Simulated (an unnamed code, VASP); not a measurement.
**SiGe5 in VASP and in the unnamed code**

```
Si Ge
1.0
     2.97417    0.00000    0.00000
    -1.48709    2.57571    0.00000
     0.00000    0.00000   14.57040
Si Ge
1 5
Cartesian
  0.0000 0.0000 0.0000
  0.0000 1.7171 12.1420
  1.4871 0.8586 9.7136
  0.0000 0.0000 7.2852
  0.0000 1.7171 4.8568
  1.4871 0.8586 2.4284
```

Alike in both runs: task single point; functional PBE; k mesh 6 × 6 × 2; occupations gaussian, width 0.1 eV; no spin polarisation.

|  | VASP | unnamed code |
| --- | --- | --- |
| version | VASP 6.6.1 | unnamed code |
| potentials or method | VASP PAW PBE potentials, release 64 (Si, Ge_d) | scalar-relativistic, plane waves, PAW |
| plane-wave cutoff (eV) | 520 | 420 |
| valence electrons in the cell | 74 | 74 |

|  | VASP | unnamed code | unnamed code less VASP |
| --- | --- | --- | --- |
| gap on the k mesh at the Fermi level (eV) | none | none | - |
| pressure (GPa) | 2.1 | 2.0 | -0.09 |
| traceless stress, the component that is largest in VASP (GPa) | -1.70 | -1.70 | +0.001 |
| rms of the force components (eV/Å) | 0.116 | 0.115 | -0.0009 |

Atom by atom the forces differ by 0.001 eV/Å (rms over components). A gap of «none» marks a metal or a gap that the smearing closes. The functional is the same, so the differences come from potentials, cutoffs and numerics.

The k mesh is coarse, so the values compare programs but aren't converged.

Cost of the runs:

|  | VASP | unnamed code |
| --- | --- | --- |
| wall time | not given | 2.1 s |
| run on | 1 core | 1 thread |
| processor | AMD EPYC 7R13 (Zen 3) | Intel Xeon 6975P-C (Granite Rapids) |
| launch command | `mpirun -np 1 vasp_std > vasp.out` | `dft run input.yaml --threads 1 --pin off --max-ram 2560MiB --backend cpu --events-out ev --progress --plain --runs-dir out` |

Each time is that of a single run on a shared host, so it is rough. A run may also have computed things that aren't shown. The unnamed code was a development build. These times show the scale of the cost.
